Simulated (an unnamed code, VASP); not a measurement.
**One calculation of Al, two programs**

Contents of INCAR:

```
SYSTEM = Al
ALGO = Normal
EDIFF = 1E-6
ENCUT = 500
GGA_COMPAT = .FALSE.
ISIF = 2
ISMEAR = -1
LASPH = .TRUE.
LCHARG = .TRUE.
LELF = .TRUE.
LREAL = .FALSE.
LVHAR = .TRUE.
LWAVE = .FALSE.
NBANDS = 8
NELM = 120
PREC = Accurate
SIGMA = 0.05
```

Contents of KPOINTS:

```
k-points
0
G
  17 17 17
  0 0 0
```

Contents of POSCAR:

```
Al
1.0
    0.0000000000      2.0200343478      2.0200343478
    2.0200343478      0.0000000000      2.0200343478
    2.0200343478      2.0200343478      0.0000000000
Al
1
Direct
    0.0000000000      0.0000000000      0.0000000000
```

Input for the unnamed code:

```yaml
crystal:
  lattice:
    - [0.0, 2.0200343478, 2.0200343478]
    - [2.0200343478, 0.0, 2.0200343478]
    - [2.0200343478, 2.0200343478, 0.0]
  atoms:
    - { symbol: Al, position: [0.0, 0.0, 0.0] }
kpoints:
  mp_grid: { grid: [17, 17, 17] }
  band_path:
    path:
      - [0.0, 0.0, 0.0]
      - [0.5, 0.0, 0.5]
      - [0.625, 0.25, 0.625]
      - [0.375, 0.375, 0.75]
      - [0.0, 0.0, 0.0]
      - [0.5, 0.5, 0.5]
      - [0.5, 0.25, 0.75]
      - [0.5, 0.0, 0.5]
    npoints: 5
scf:
  occupations: { method: fermi_dirac, width: 0.05 }
hamiltonian:
  xc: lda
  pseudopotentials: { kind: all_electron, lapw: { basis_error: 0.00025 } }
output:
  forces: true
  stress: true
  eigenvalues: true
```

Alike in both runs: task single point; functional LDA; k mesh 17 × 17 × 17; occupations fermi-dirac, width 0.05 eV; no spin polarisation.

```csv
,VASP,unnamed code
version,VASP 6.6.1,unnamed code
potentials or method,"VASP PAW LDA potentials, release 64 (Al), cutoff 500 eV","all-electron LAPW, scalar-relativistic"
```

```tsv
	VASP	unnamed code	unnamed code less VASP
pressure (GPa)	-3.2	-3.2	-0.04
```

LDA's correlation is that of Perdew and Zunger in VASP and of Perdew and Wang (1992) in the unnamed code. The unnamed code ran all-electron here, and VASP with PAW potentials.
